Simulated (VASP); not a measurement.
# Nb (Im-3m) in VASP: a series of runs

Runs on Nb. Level: PBE. Tasks: single point, relaxation of cell and atoms.

All numbers are computed with VASP 6.6.1; they aren't measurements. Logs are shortened: lines on timing, memory, paths and dates and some standing lists are left out, and cuts for length are marked.

## 1. The cell of the first run

It takes space group Im-3m (No. 229, cubic). Conventional cell: a = 3.311 Å, b = 3.311 Å, c = 3.311 Å, α = 90.00°, β = 90.00°, γ = 90.00°. Within 3.8 Å of Nb (site symmetry m-3m) lie 14 Nb at 2.87 to 3.31 Å.

## 2. Single point, PBE

Contents of INCAR:

```
ALGO = Normal
EDIFF = 1E-6
ENCUT = 520
GGA = PE
ISIF = 2
ISMEAR = 0
LASPH = T
LCHARG = F
LREAL = F
LWAVE = F
NBANDS = 12
NELM = 100
PREC = Accurate
SIGMA = 0.1
```

Contents of KPOINTS:

```
k-points
0
Gamma
  18 18 18
```

Contents of POSCAR:

```
Nb
1.0
   -1.6555743018      1.6555743018      1.6555743018
    1.6555743018     -1.6555743018      1.6555743018
    1.6555743018      1.6555743018     -1.6555743018
Nb
1
Direct
    0.0000000000      0.0000000000      0.0000000000
```

Potentials or basis: VASP PAW PBE potentials, release 64 (Nb_sv).

Run with:

```sh
> cat potpaw_PBE.64/Nb_sv/POTCAR > POTCAR
> mpirun -np 1 vasp_std > vasp.out
```

OUTCAR:

```text
EDIFF = 1E-6
   ENCUT = 520
   GGA = PE
   ISIF = 2
   ISMEAR = 0
   LASPH = T
   LREAL = F
   NELM = 100
   PREC = Accurate

 ion  position               nearest neighbor table
   1  0.000  0.000  0.000-

  LATTYP: Found a body centered cubic cell.
 ALAT       =     3.3111486036

  Lattice vectors:

 A1 = (  -1.6555743018,   1.6555743018,   1.6555743018)
 A2 = (   1.6555743018,  -1.6555743018,   1.6555743018)
 A3 = (   1.6555743018,   1.6555743018,  -1.6555743018)

Analysis of symmetry for initial positions (statically):
=====================================================================
 Subroutine PRICEL returns:
 Original cell was already a primitive cell.

 Routine SETGRP: Setting up the symmetry group for a
 body centered cubic supercell.

 Subroutine GETGRP returns: Found 48 space group operations
 (whereof 48 operations were pure point group operations)
 out of a pool of 48 trial point group operations.

The static configuration has the point symmetry O_h .

Analysis of symmetry for dynamics (positions and initial velocities):
=====================================================================
 Subroutine PRICEL returns:
 Original cell was already a primitive cell.

 Routine SETGRP: Setting up the symmetry group for a
 body centered cubic supercell.

 Subroutine GETGRP returns: Found 48 space group operations
 (whereof 48 operations were pure point group operations)
 out of a pool of 48 trial point group operations.

The dynamic configuration has the point symmetry O_h .

 Subroutine INISYM returns: Found 48 space group operations
 (whereof 48 operations are pure point group operations),
 and found     1 'primitive' translations

----------------------------------------------------------------------------------------

                                     Primitive cell

  volume of cell :      18.1512

  direct lattice vectors                    reciprocal lattice vectors
    -1.655574302  1.655574302  1.655574302     0.000000000  0.302010003  0.302010003
     1.655574302 -1.655574302  1.655574302     0.302010003  0.000000000  0.302010003
     1.655574302  1.655574302 -1.655574302     0.302010003  0.302010003  0.000000000

  length of vectors
     2.867538806  2.867538806  2.867538806     0.427106642  0.427106642  0.427106642

  position of ions in fractional coordinates (direct lattice)
     0.000000000  0.000000000  0.000000000

  ion indices of the primitive-cell ions
[... 75 lines left out ...]
   LREAL  =      F    real-space projection
   EDIFFG = 0.1E-04   stopping-criterion for IOM
   NSW    =      0    number of steps for IOM
   IBRION =     -1    ionic relax: 0-MD 1-quasi-New 2-CG
   NFREE  =      0    steps in history (QN), initial steepest desc. (CG)
   ISIF   =      2    stress and relaxation
   ISYM   =      2    0-nonsym 1-usesym 2-fastsym
   POTIM  = 0.5000    time-step for ionic-motion
   TEBEG  =    0.0;   TEEND  =   0.0 temperature during run
   PSTRESS=    0.0 pullay stress
   NELECT =      13.0000    total number of electrons
   NUPDOWN=      -1.0000    fix difference up-down
   EMIN   =  10.00;   EMAX   =-10.00  energy-range for DOS
   EFERMI =   0.00;   METHOD = LEGACY
   ISMEAR =     0;   SIGMA  =   0.10  broadening in eV -4-tet -1-fermi 0-gaus
   EFERMI_NEDOS =   21; number of points for ismear=-14 and -15
   IALGO  =     38    algorithm
   IMIX   =      4    mixing-type and parameters
     AMIX     =   0.40;   BMIX     =  1.00
     AMIX_MAG =   1.60;   BMIX_MAG =  1.00
  volume/ion in A,a.u.               =      18.15       122.49
  Fermi-wavevector in a.u.,A,eV,Ry     =   1.464718  2.767915 29.189913  2.145398
  Thomas-Fermi vector in A             =   2.580660
   LORBIT       =      0    0 simple, 1 ext, 2 COOP (PROOUT), +10 PAW based schemes
   GGA     = PE    functional components
   LHFCALC =     F    Hartree Fock is set to
   AEXX    =    0.0000 exact exchange contribution
   IVDW    =     0    specifies the selected vdW correction
   LEPSILON=     F    determine dielectric tensor
   LRPA    =     F    only Hartree local field effects (RPA)
 non-spin polarized calculation
 Gauss-broadening in eV      SIGMA  =   0.10
  energy-cutoff  :      520.00
  volume of cell :       18.15
 maximum number of plane-waves:       500
 NGX is ok and might be reduce to    24
   NGX = 11   NGY = 11   NGZ = 11

 number of electron      13.0000000 magnetization

 Free energy of the ion-electron system (eV)
  ---------------------------------------------------
  ext. energy  EPLUGINS =         0.00000000
  ---------------------------------------------------
  free energy    TOTEN  =       -10.21982495 eV

  energy without entropy =      -10.21143391  energy(sigma->0) =      -10.21562943

 E-fermi :  11.0518     XC(G=0): -12.4609

 val. band max:       11.0455563579   @ k =   0.3333   0.2222   0.0000
 cond. band min:      11.0577991149   @ k =   0.2778   0.0556   0.0000
 fundamental gap:      0.0122427569
 Fermi energy:        11.0517518975

 k-point     1 :       0.0000    0.0000    0.0000
  band No.  band energies     occupation
      1     -43.3103      2.00000
      2     -18.6235      2.00000
      3     -18.6235      2.00000
      4     -18.6235      2.00000
      5       5.1396      2.00000
      6      11.4384      0.00000
      7      11.4384      0.00000
      8      11.4384      0.00000
      9      14.3224      0.00000
     10      14.3224      0.00000
     11      25.2700      0.00000
     12      25.2700      0.00000
[... 331 lines left out ...]
 k-point    24 :       0.3889    0.1111   -0.0000
  band No.  band energies     occupation
      1     -43.0725      2.00000
      2     -19.8649      2.00000
      3     -19.0793      2.00000
      4     -18.6927      2.00000
      5       7.7622      2.00000
      6       9.5664      2.00000
      7      12.1591      0.00000
      8      14.2064      0.00000
      9      15.2742      0.00000
     10      17.7357      0.00000
     11      22.8826      0.00000
     12      23.5896      0.00000

 [... further k-points ...]
[... 5 lines left out ...]
  --------------------------------------------------------------------------------------
  -------------------------------------------------------------------------------------
  Total       -0.0365799     -0.0365799     -0.0365799      0.0000000      0.0000000      0.0000000
  in kB       -3.2288445     -3.2288445     -3.2288445      0.0000000      0.0000000      0.0000000
  external PRESSURE =      -3.2288445 kB  Pullay stress =       0.0000000 kB

 VOLUME and BASIS-vectors are now :
 -----------------------------------------------------------------------------
  energy-cutoff  :      520.00
  volume of cell :       18.15
      direct lattice vectors                 reciprocal lattice vectors
    -1.655574302  1.655574302  1.655574302     0.000000000  0.302010003  0.302010003
     1.655574302 -1.655574302  1.655574302     0.302010003  0.000000000  0.302010003
     1.655574302  1.655574302 -1.655574302     0.302010003  0.302010003  0.000000000

 POSITION                                       TOTAL-FORCE (eV/Angst)
 -----------------------------------------------------------------------------------
      0.00000      0.00000      0.00000        -0.000000      0.000000      0.000000
 -----------------------------------------------------------------------------------
    total drift:                                0.000000      0.000000      0.000000

  FREE ENERGIE OF THE ION-ELECTRON SYSTEM (eV)
  ---------------------------------------------------
  free  energy   TOTEN  =       -10.2198249454 eV

  energy  without entropy=      -10.2114339090  energy(sigma->0) =      -10.21562943
```

OSZICAR:

```text
N       E                     dE             d eps       ncg     rms          rms(c)
DAV:   1     0.117460873622E+03    0.11746E+03   -0.72836E+03  4704   0.108E+03
DAV:   2    -0.596695549971E+01   -0.12343E+03   -0.11901E+03  5096   0.392E+02
DAV:   3    -0.103814769865E+02   -0.44145E+01   -0.42192E+01  6808   0.649E+01
DAV:   4    -0.106400334593E+02   -0.25856E+00   -0.25720E+00  6476   0.144E+01
DAV:   5    -0.106501913864E+02   -0.10158E-01   -0.10155E-01  6796   0.239E+00    0.704E+00
DAV:   6    -0.102590501707E+02    0.39114E+00   -0.59735E-01  7492   0.983E+00    0.246E+00
DAV:   7    -0.102143993802E+02    0.44651E-01   -0.18196E-01  7712   0.539E+00    0.956E-01
DAV:   8    -0.102197649529E+02   -0.53656E-02   -0.12207E-02  5616   0.145E+00    0.479E-02
DAV:   9    -0.102198148533E+02   -0.49900E-04   -0.10123E-03  7520   0.314E-01    0.416E-02
DAV:  10    -0.102198320353E+02   -0.17182E-04   -0.27412E-05  5548   0.686E-02    0.148E-02
DAV:  11    -0.102198251784E+02    0.68569E-05   -0.54271E-06  6176   0.397E-02    0.261E-03
DAV:  12    -0.102198249454E+02    0.23297E-06   -0.16669E-07  3220   0.563E-03
   1 F= -.10219825E+02 E0= -.10215629E+02  d E =-.839104E-02
```

Wall time 25 s (1 thread of Intel Xeon Platinum 8488C (Sapphire Rapids), shared host); peak memory 0.17 GiB.

What came out:

```yaml
Free_energy: -10.2198 eV
Pressure: -0.3 GPa
Band_gap_on_the_k_mesh: zero (an odd number of electrons rules out a gap without spin polarisation)
```

Levels at points of the mesh, in eV from the Fermi level:
```csv
k point,band 3,band 4,band 5,band 6,band 7,band 8,band 9,band 10
"(0.00, 0.00, 0.00)",-29.68,-29.68,-5.91,0.39,0.39,0.39,3.27,3.27
"(0.50, 0.00, 0.00)",-30.09,-29.69,-3.67,-1.62,2.26,3.30,3.97,6.33
"(0.50, 0.50, 0.50)",-30.58,-30.58,-3.66,-3.66,5.57,5.57,5.57,9.03
```

## 3. Relaxation of cell and atoms, PBE

This run uses another cell than the first one, of 18.20 Å³/atom.

Contents of INCAR:

```
ALGO     = Normal         # electronic algorithm
EDIFF    = 1E-7           # SCF threshold, eV
EDIFFG   = -0.01          # ionic threshold
ENCUT    = 600            # plane-wave cutoff, eV
GGA      = PE             # functional
IBRION   = 2              # ionic algorithm
ISIF     = 3              # what is computed and relaxed
ISMEAR   = 0              # smearing method
LASPH    = T              # aspherical terms in the spheres
LCHARG   = F              # write CHGCAR
LREAL    = F              # projectors in reciprocal space
LWAVE    = F              # write WAVECAR
NELM     = 80             # most SCF steps
NSW      = 80             # ionic steps
PREC     = Accurate       # precision mode
SIGMA    = 0.1            # smearing width, eV
```

KPOINTS is that of step 2.

Contents of POSCAR:

```
Nb
1.0
   -1.6570198772      1.6570198772      1.6570198772
    1.6570198772     -1.6570198772      1.6570198772
    1.6570198772      1.6570198772     -1.6570198772
Nb
1
Direct
    0.0000000000      0.0000000000      0.0000000000
```

Potentials or basis: VASP PAW PBE potentials, release 64 (Nb_sv).

Run with:

```sh
> cat potpaw_PBE.64/Nb_sv/POTCAR > POTCAR
> mpirun -np 1 vasp_std > vasp.out
```

OUTCAR:

```text
EDIFF = 1E-7
   EDIFFG = -0.01
   ENCUT = 600
   GGA = PE
   IBRION = 2
   ISIF = 3
   ISMEAR = 0
   LASPH = T
   LREAL = F
   NELM = 80
   NSW = 80
   PREC = Accurate

 ion  position               nearest neighbor table
   1  0.000  0.000  0.000-

  LATTYP: Found a body centered cubic cell.
 ALAT       =     3.3140397544

  Lattice vectors:

 A1 = (  -1.6570198772,   1.6570198772,   1.6570198772)
 A2 = (   1.6570198772,  -1.6570198772,   1.6570198772)
 A3 = (   1.6570198772,   1.6570198772,  -1.6570198772)

Analysis of symmetry for initial positions (statically):
=====================================================================
 Subroutine PRICEL returns:
 Original cell was already a primitive cell.

 Routine SETGRP: Setting up the symmetry group for a
 body centered cubic supercell.

 Subroutine GETGRP returns: Found 48 space group operations
 (whereof 48 operations were pure point group operations)
 out of a pool of 48 trial point group operations.

The static configuration has the point symmetry O_h .

Analysis of symmetry for dynamics (positions and initial velocities):
=====================================================================
 Subroutine PRICEL returns:
 Original cell was already a primitive cell.

 Routine SETGRP: Setting up the symmetry group for a
[... 222 lines left out ...]

 number of electron      13.0000000 magnetization

 Free energy of the ion-electron system (eV)
  ---------------------------------------------------
  ext. energy  EPLUGINS =         0.00000000
  ---------------------------------------------------
  free energy    TOTEN  =       -10.21980463 eV

  energy without entropy =      -10.21143332  energy(sigma->0) =      -10.21561898

 E-fermi :  11.0762     XC(G=0): -12.4701

 val. band max:       11.0717679384   @ k =   0.3333   0.2222   0.0000
 cond. band min:      11.0834976067   @ k =   0.2778   0.0556   0.0000
 fundamental gap:      0.0117296683
 Fermi energy:        11.0762427529

 k-point     1 :       0.0000    0.0000    0.0000
  band No.  band energies     occupation
      1     -43.2842      2.00000
      2     -18.5937      2.00000
      3     -18.5937      2.00000
      4     -18.5937      2.00000
      5       5.1598      2.00000
      6      11.4621      0.00000
      7      11.4621      0.00000
      8      11.4621      0.00000
      9      14.3519      0.00000
     10      14.3519      0.00000
[... 287 lines left out ...]
 k-point    24 :       0.3889    0.1111    0.0000
  band No.  band energies     occupation
      1     -43.0446      2.00000
      2     -19.8419      2.00000
      3     -19.0519      2.00000
      4     -18.6633      2.00000
      5       7.7802      2.00000
      6       9.5861      2.00000
      7      12.1885      0.00000
      8      14.2366      0.00000
      9      15.3075      0.00000
     10      17.7748      0.00000

 [... further k-points ...]

------------------------ aborting loop because EDIFF is reached ----------------------------------------

  FORCE on cell =-STRESS in cart. coord.  units (eV):
  Direction    XX          YY          ZZ          XY          YZ          ZX
  --------------------------------------------------------------------------------------
  -------------------------------------------------------------------------------------
  Total        0.0003759      0.0003759      0.0003759      0.0000000     -0.0000000      0.0000000
  in kB        0.0332360      0.0332360      0.0332360      0.0000000     -0.0000000      0.0000000
  external PRESSURE =       0.0332360 kB  Pullay stress =       0.0000000 kB
[... 16 lines left out ...]
  FREE ENERGIE OF THE ION-ELECTRON SYSTEM (eV)
  ---------------------------------------------------
  free  energy   TOTEN  =       -10.2198046346 eV

  energy  without entropy=      -10.2114333217  energy(sigma->0) =      -10.21561898

 reached required accuracy - stopping structural energy minimisation
```

Run time: 50 s. Hardware: 1 thread of Intel Xeon Platinum 8488C (Sapphire Rapids), shared host; peak memory 0.18 GiB.

What came out:

```
Free energy                           : -10.2198 eV
Relaxed volume                        : 18.12 Å³/atom
Relaxed cell                          : a = 2.866 Å, b = 2.866 Å, c = 2.866 Å, α = 109.47°, β = 109.47°, γ = 109.47°
Space group after relaxing (to 0.1 Å) : Im-3m (No. 229)
Energy gained by relaxing             : 0.2 meV/atom
Ionic steps                           : 3
Pressure after relaxing               : 0.0 GPa
Band gap on the k mesh                : zero (an odd number of electrons rules out a gap without spin polarisation)
```

The path:
| step | energy change (eV) | largest force (eV/Å) | pressure (GPa) | volume (Å³) |
| --- | --- | --- | --- | --- |
| 1 | 0.0000 | 0.0000 | -0.73 | 18.20 |
| 2 | 0.0004 | 0.0000 | 1.32 | 17.98 |
| 3 | -0.0002 | 0.0000 | 0.00 | 18.12 |

Final structure:
```xyz
1
Lattice="-1.6546 1.6546 1.6546 1.6546 -1.6546 1.6546 1.6546 1.6546 -1.6546" Properties=species:S:1:pos:R:3 pbc="T T T"
Nb    0.0000    0.0000    0.0000
```
